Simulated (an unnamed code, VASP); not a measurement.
**Te2Mo in VASP and in the unnamed code**

```xyz
6
Lattice="3.5200 0.0000 0.0000 -1.7600 3.0484 0.0000 0.0000 0.0000 13.9700" Properties=species:S:1:pos:R:3 pbc="T T T"
Mo    0.0000    2.0323    3.4925
Mo    1.7600    1.0161   10.4775
Te    1.7600    1.0161    5.3061
Te    1.7600    1.0161    1.6789
Te    0.0000    2.0323   12.2911
Te    0.0000    2.0323    8.6639
```

Alike in both runs: task single point; functional PBE; k mesh 12 × 12 × 4; occupations gaussian, width 0.01 eV; no spin polarisation.

```csv
,VASP,unnamed code
version,VASP 6.6.1,unnamed code
potentials or method,"VASP PAW PBE potentials, release 64 (Mo_sv, Te)","scalar-relativistic, plane waves, PAW"
plane-wave cutoff (eV),500,420
valence electrons in the cell,52,92
```

|  | VASP | unnamed code | unnamed code less VASP |
| --- | --- | --- | --- |
| gap on the k mesh at the Fermi level (eV) | 0.75 | 0.75 | +0.005 |
| least direct gap on the mesh (eV) | 1.05 | 1.05 | 0.000 |

VASP's potentials hold 52 valence electrons a cell and the unnamed code's 92, so a difference there can come from the potentials and not from the codes.

Spin-orbit coupling is off throughout.

How long it took:

- unnamed code: 8.4 s of wall time on 4 threads of an Intel Xeon Platinum 8375C (Ice Lake), started by `dft run input.yaml --threads 4 --pin off --max-ram 12288MiB --backend cpu --events-out ev --progress --plain --runs-dir out`.

Each time is that of a single run on a host shared with other jobs, which can slow it. A time includes anything else that the run computed. The unnamed code was a development build. These times show the scale of the cost.
